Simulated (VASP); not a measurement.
# GaSb (F-43m) in VASP: settings compared

The runs below take GaSb through single point, with PBEsol, revPBE+D4.

Program: VASP 6.6.1. These are calculated values, not measurements. Logs are shortened: lines on timing, memory, paths and dates and some standing lists are left out, and cuts for length are marked.

**1. The cell of the first run**

Symmetry: F-43m, No. 216, cubic system. The conventional cell has a = 6.032 Å, b = 6.032 Å, c = 6.032 Å, α = 90.00°, β = 90.00°, γ = 90.00°. Within 3.4 Å of Ga (site symmetry -43m) lie 4 Sb at 2.61 Å. Within 3.4 Å of Sb (site symmetry -43m) lie 4 Ga at 2.61 Å.

**2. Single point, PBEsol (27.43 Å³/atom)**

INCAR

```
SYSTEM = GaSb
  PREC = Accurate
  ENCUT = 500
  EDIFF = 1E-6
  ISMEAR = 0
  SIGMA = 0.05
  LREAL = .FALSE.
  LASPH = .TRUE.
  NELM = 120
  ALGO = Normal
  ISIF = 2
  LWAVE = .FALSE.
  LCHARG = .TRUE.
  GGA = PS
  LELF = .TRUE.
  LVHAR = .TRUE.
  NBANDS = 16
  GGA_COMPAT = .FALSE.
```

KPOINTS

```
Automatic mesh
0
G
  6 6 6
  0 0 0
```

POSCAR

```
GaSb
1.0
    0.0000000000      3.0160180090      3.0160180090
    3.0160180090      0.0000000000      3.0160180090
    3.0160180090      3.0160180090      0.0000000000
Ga Sb
1 1
Direct
    0.0000000000      0.0000000000      0.0000000000
    0.7500000000      0.7500000000      0.7500000000
```

Potentials or basis: VASP PAW PBE potentials, release 64 (Ga_d, Sb).

Run with:

```console
cat potpaw_PBE.64/Ga_d/POTCAR potpaw_PBE.64/Sb/POTCAR > POTCAR
mpirun -np 1 vasp_std > vasp.out
```

OUTCAR:

```text
SYSTEM = GaSb
   PREC = Accurate
   ENCUT = 500
   EDIFF = 1E-6
   ISMEAR = 0
   LREAL = .FALSE.
   LASPH = .TRUE.
   NELM = 120
   ISIF = 2
   GGA = PS

 ion  position               nearest neighbor table
   1  0.000  0.000  0.000-   2 2.61   2 2.61   2 2.61   2 2.61
   2  0.750  0.750  0.750-   1 2.61   1 2.61   1 2.61   1 2.61

  LATTYP: Found a face centered cubic cell.
 ALAT       =     6.0320360180

  Lattice vectors:

 A1 = (   0.0000000000,   3.0160180090,   3.0160180090)
 A2 = (   3.0160180090,   0.0000000000,   3.0160180090)
 A3 = (   3.0160180090,   3.0160180090,   0.0000000000)

Analysis of symmetry for initial positions (statically):
=====================================================================
 Subroutine PRICEL returns:
 Original cell was already a primitive cell.

 Routine SETGRP: Setting up the symmetry group for a
 face centered cubic supercell.

 Subroutine GETGRP returns: Found 24 space group operations
 (whereof 24 operations were pure point group operations)
 out of a pool of 48 trial point group operations.

The static configuration has the point symmetry T_d .

Analysis of symmetry for dynamics (positions and initial velocities):
=====================================================================
 Subroutine PRICEL returns:
 Original cell was already a primitive cell.

 Routine SETGRP: Setting up the symmetry group for a
 face centered cubic supercell.

 Subroutine GETGRP returns: Found 24 space group operations
 (whereof 24 operations were pure point group operations)
 out of a pool of 48 trial point group operations.

The dynamic configuration has the point symmetry T_d .

 Subroutine INISYM returns: Found 24 space group operations
 (whereof 24 operations are pure point group operations),
 and found     1 'primitive' translations

----------------------------------------------------------------------------------------

                                     Primitive cell

  volume of cell :      54.8696

  direct lattice vectors                    reciprocal lattice vectors
     0.000000000  3.016018009  3.016018009    -0.165781503  0.165781503  0.165781503
     3.016018009  0.000000000  3.016018009     0.165781503 -0.165781503  0.165781503
     3.016018009  3.016018009  0.000000000     0.165781503  0.165781503 -0.165781503

  length of vectors
     4.265293573  4.265293573  4.265293573     0.287141987  0.287141987  0.287141987

  position of ions in fractional coordinates (direct lattice)
     0.000000000  0.000000000  0.000000000
     0.750000000  0.750000000  0.750000000

  ion indices of the primitive-cell ions
   primitive index   ion index
                 1           1
                 2           2

----------------------------------------------------------------------------------------

 KPOINTS: Automatic mesh

Automatic generation of k-mesh.
 Grid dimensions read from file:
 generate k-points for:    6    6    6

 Generating k-lattice:

  Cartesian coordinates                     Fractional coordinates (reciprocal lattice)
    -0.027630251  0.027630251  0.027630251     0.166666667  0.000000000  0.000000000
     0.027630251 -0.027630251  0.027630251     0.000000000  0.166666667  0.000000000
     0.027630251  0.027630251 -0.027630251     0.000000000  0.000000000  0.166666667

  Length of vectors
     0.047856998  0.047856998  0.047856998

  Shift w.r.t. Gamma in fractional coordinates (k-lattice)
     0.000000000  0.000000000  0.000000000

 Subroutine IBZKPT returns following result:
 ===========================================

 Found     16 irreducible k-points:

 Following reciprocal coordinates:
            Coordinates               Weight
  0.000000  0.000000  0.000000      1.000000
  0.166667  0.000000  0.000000      8.000000
  0.333333  0.000000  0.000000      8.000000
  0.500000  0.000000  0.000000      4.000000
  0.166667  0.166667  0.000000      6.000000
  0.333333  0.166667  0.000000     24.000000
[... 8 lines left out ...]
 -0.333333  0.333333  0.166667     24.000000
 -0.333333  0.500000  0.166667     12.000000
   k-points           NKPTS =     16   k-points in BZ     NKDIM =     16   number of bands    NBANDS=     16
   number of dos      NEDOS =    301   number of ions     NIONS =      2
   total plane-waves  NPLWV =  32768
   dimension x,y,z NGX =    32 NGY =   32 NGZ =   32
   dimension x,y,z NGXF=    64 NGYF=   64 NGZF=   64
   ions per type =               1   1
   NGX,Y,Z   is equivalent  to a cutoff of  12.47, 12.47, 12.47 a.u.
   NGXF,Y,Z  is equivalent  to a cutoff of  24.94, 24.94, 24.94 a.u.
 SYSTEM =  GaSb
   PREC   = accura    normal or accurate (medium, high low for compatibility)
   ISTART =      0    job   : 0-new  1-cont  2-samecut
   ICHARG =      2    charge: 1-file 2-atom 10-const
   ISPIN  =      1    spin polarized calculation?
   LNONCOLLINEAR =      F non collinear calculations
   LSORBIT =      F    spin-orbit coupling
   LASPH  =      T    aspherical Exc in radial PAW
   ENCUT  =  500.0 eV  36.75 Ry    6.06 a.u.   7.78  7.78  7.78*2*pi/ulx,y,z
   NELM   =    120;   NELMIN=  2; NELMDL= -5     # of ELM steps
   EDIFF  = 0.1E-05   stopping-criterion for ELM
   LREAL  =      F    real-space projection
   EDIFFG = 0.1E-04   stopping-criterion for IOM
   NSW    =      0    number of steps for IOM
   IBRION =     -1    ionic relax: 0-MD 1-quasi-New 2-CG
   NFREE  =      0    steps in history (QN), initial steepest desc. (CG)
   ISIF   =      2    stress and relaxation
   ISYM   =      2    0-nonsym 1-usesym 2-fastsym
   POTIM  = 0.5000    time-step for ionic-motion
   TEBEG  =    0.0;   TEEND  =   0.0 temperature during run
   PSTRESS=    0.0 pullay stress
   NELECT =      18.0000    total number of electrons
   NUPDOWN=      -1.0000    fix difference up-down
   EMIN   =  10.00;   EMAX   =-10.00  energy-range for DOS
   EFERMI =   0.00;   METHOD = LEGACY
   ISMEAR =     0;   SIGMA  =   0.05  broadening in eV -4-tet -1-fermi 0-gaus
   EFERMI_NEDOS =   21; number of points for ismear=-14 and -15
   IALGO  =     38    algorithm
   IMIX   =      4    mixing-type and parameters
     AMIX     =   0.40;   BMIX     =  1.00
     AMIX_MAG =   1.60;   BMIX_MAG =  1.00
  volume/ion in A,a.u.               =      27.43       185.14
  Fermi-wavevector in a.u.,A,eV,Ry     =   1.129072  2.133637 17.344764  1.274804
  Thomas-Fermi vector in A             =   2.265764
   LORBIT       =      0    0 simple, 1 ext, 2 COOP (PROOUT), +10 PAW based schemes
   GGA     = PS    functional components
   LHFCALC =     F    Hartree Fock is set to
   AEXX    =    0.0000 exact exchange contribution
   IVDW    =     0    specifies the selected vdW correction
   LEPSILON=     F    determine dielectric tensor
   LRPA    =     F    only Hartree local field effects (RPA)
 non-spin polarized calculation
 Gauss-broadening in eV      SIGMA  =   0.05
  energy-cutoff  :      500.00
  volume of cell :       54.87
 maximum number of plane-waves:      1411
   NGX = 15   NGY = 15   NGZ = 15

 number of electron      17.9999994 magnetization

 Free energy of the ion-electron system (eV)
  ---------------------------------------------------
  ext. energy  EPLUGINS =         0.00000000
  ---------------------------------------------------
  free energy    TOTEN  =        -8.10618899 eV

  energy without entropy =       -8.10618891  energy(sigma->0) =       -8.10618895

 E-fermi :   5.3344     XC(G=0):  -9.4477

 val. band max:        5.1828248418   @ k =   0.0000   0.0000   0.0000
 cond. band min:       5.4772076807   @ k =   0.0000   0.0000   0.0000
 fundamental gap:      0.2943828390
 Fermi energy:         5.3344493783

 k-point     1 :       0.0000    0.0000    0.0000
  band No.  band energies     occupation
      1      -9.9164      2.00000
      2      -9.9164      2.00000
      3      -9.9164      2.00000
      4      -9.8594      2.00000
      5      -9.8594      2.00000
      6      -6.6260      2.00000
[... 8 lines left out ...]
     15      13.8621      0.00000
     16      13.8621      0.00000

 k-point     2 :       0.1667    0.0000    0.0000
  band No.  band energies     occupation
      1      -9.9251      2.00000
      2      -9.9128      2.00000
      3      -9.9128      2.00000
      4      -9.8598      2.00000
      5      -9.8598      2.00000
      6      -6.3278      2.00000
[... 8 lines left out ...]
     15      12.7716      0.00000
     16      12.7716      0.00000

 k-point     3 :       0.3333    0.0000    0.0000
  band No.  band energies     occupation
      1      -9.9420      2.00000
      2      -9.9065      2.00000
      3      -9.9065      2.00000
      4      -9.8597      2.00000
      5      -9.8597      2.00000
      6      -5.5267      2.00000
[... 8 lines left out ...]
     15      13.3161      0.00000
     16      13.3161      0.00000

 k-point     4 :       0.5000    0.0000    0.0000
  band No.  band energies     occupation
      1      -9.9502      2.00000
      2      -9.9039      2.00000
      3      -9.9039      2.00000
      4      -9.8591      2.00000
      5      -9.8591      2.00000
      6      -4.8818      2.00000
[... 8 lines left out ...]
     15      15.1810      0.00000
     16      15.1810      0.00000
[... 172 lines left out ...]
 k-point    14 :       0.5000    0.3333    0.1667
  band No.  band energies     occupation
      1      -9.9553      2.00000
      2      -9.8993      2.00000
      3      -9.8960      2.00000
      4      -9.8660      2.00000
      5      -9.8579      2.00000
      6      -4.8391      2.00000
[... 8 lines left out ...]
     15      14.3084      0.00000
     16      16.3173      0.00000

 k-point    15 :      -0.3333    0.3333    0.1667
  band No.  band energies     occupation
      1      -9.9590      2.00000
      2      -9.8985      2.00000
      3      -9.8931      2.00000
      4      -9.8650      2.00000
      5      -9.8593      2.00000
      6      -4.2566      2.00000
[... 8 lines left out ...]
     15      15.7631      0.00000
     16      16.0105      0.00000

 k-point    16 :      -0.3333    0.5000    0.1667
  band No.  band energies     occupation
      1      -9.9644      2.00000
      2      -9.8942      2.00000
      3      -9.8892      2.00000
      4      -9.8690      2.00000
      5      -9.8576      2.00000
      6      -3.9454      2.00000
[... 8 lines left out ...]
     15      15.4236      0.00000
     16      16.7287      0.00000

------------------------ aborting loop because EDIFF is reached ----------------------------------------

  FORCE on cell =-STRESS in cart. coord.  units (eV):
  Direction    XX          YY          ZZ          XY          YZ          ZX
  --------------------------------------------------------------------------------------
  -------------------------------------------------------------------------------------
  Total        0.7806374      0.7806374      0.7806374     -0.0000000      0.0000000     -0.0000000
  in kB       22.7944003     22.7944003     22.7944003     -0.0000000      0.0000000     -0.0000000
  external PRESSURE =      22.7944003 kB  Pullay stress =       0.0000000 kB

 VOLUME and BASIS-vectors are now :
 -----------------------------------------------------------------------------
  energy-cutoff  :      500.00
  volume of cell :       54.87
      direct lattice vectors                 reciprocal lattice vectors
     0.000000000  3.016018009  3.016018009    -0.165781503  0.165781503  0.165781503
     3.016018009  0.000000000  3.016018009     0.165781503 -0.165781503  0.165781503
     3.016018009  3.016018009  0.000000000     0.165781503  0.165781503 -0.165781503

 POSITION                                       TOTAL-FORCE (eV/Angst)
 -----------------------------------------------------------------------------------
      0.00000      0.00000      0.00000         0.000000      0.000000      0.000000
      4.52403      4.52403      4.52403        -0.000000     -0.000000     -0.000000
 -----------------------------------------------------------------------------------
    total drift:                               -0.000001     -0.000001     -0.000001

  FREE ENERGIE OF THE ION-ELECTRON SYSTEM (eV)
  ---------------------------------------------------
  free  energy   TOTEN  =        -8.1061889883 eV

  energy  without entropy=       -8.1061889110  energy(sigma->0) =       -8.10618895
```

Run time: 8.6 s. Hardware: 1 thread of Intel Xeon 8481C, shared host; peak memory 0.18 GiB.

What came out:

```yaml
Free_energy: -8.1062 eV
Pressure: 2.3 GPa
Band_gap_on_the_k_mesh: 0.29 eV
```

Caveat: semilocal functionals underestimate gaps, and a narrow one can read as zero; the PAW data sets were made with another functional, which shifts forces and pressure a little; spin-orbit coupling is left out, which moves the levels of the heavy elements. A k mesh can miss the band edges.

**3. Single point, revPBE+D4 (27.12 Å³/atom)**

This run uses another cell than the first one, of 27.12 Å³/atom.

INCAR

```
PREC     = Accurate       # precision mode
ENCUT    = 500            # plane-wave cutoff, eV
EDIFF    = 1E-6           # SCF threshold, eV
ISMEAR   = 0              # smearing method
SIGMA    = 0.05           # smearing width, eV
LREAL    = F              # projectors in reciprocal space
LASPH    = T              # aspherical terms in the spheres
NELM     = 120            # most SCF steps
ALGO     = Normal         # electronic algorithm
ISIF     = 2              # what is computed and relaxed
LWAVE    = F              # write WAVECAR
LCHARG   = T              # write CHGCAR
GGA      = RE             # functional
IVDW     = 13             # dispersion correction
LELF     = T              # ELF
LVHAR    = T            
NBANDS   = 16             # bands
GGA_COMPAT= F
```

KPOINTS

```
Automatic mesh
0
Gamma
  6 6 6
```

POSCAR

```
GaSb
1.0
    0.0000000000      3.0043664580      3.0043664580
    3.0043664580      0.0000000000      3.0043664580
    3.0043664580      3.0043664580      0.0000000000
Ga Sb
1 1
Direct
    0.0000000000      0.0000000000      0.0000000000
    0.7500000000      0.7500000000      0.7500000000
```

Potentials or basis: VASP PAW PBE potentials, release 64 (Ga_d, Sb).

Run with:

```console
cat potpaw_PBE.64/Ga_d/POTCAR potpaw_PBE.64/Sb/POTCAR > POTCAR
mpirun -np 1 vasp_std > vasp.out
```

Wall time 9.3 s (1 thread of Intel Xeon 8481C, shared host); peak memory 0.18 GiB.

The run converged. Its results:

- Free energy: -8.0401 eV
- Pressure: 2.5 GPa
- Band gap on the k mesh: 0.50 eV
- Dispersion energy per atom: -0.702 eV

Levels at points of the mesh, in eV from the valence-band top:
```
           k point  band 5  band 6  band 7  band 8  band 9  band 10  band 11  band 12  band 13  band 14
(0.00, 0.00, 0.00)  -15.10  -11.84    0.00    0.00    0.00     0.50     2.76     2.76     2.76     6.00
(0.50, 0.00, 0.00)  -15.10  -10.08   -6.62   -1.24   -1.24     0.57     3.75     3.75     6.53     9.80
(0.50, 0.50, 0.00)  -15.10   -9.17   -7.05   -2.77   -2.77     0.89     1.21     9.06     9.06    10.61
```

Caveat: semilocal functionals underestimate gaps, and a narrow one can read as zero; the PAW data sets were made with another functional, which shifts forces and pressure a little; spin-orbit coupling is left out, which moves the levels of the heavy elements.
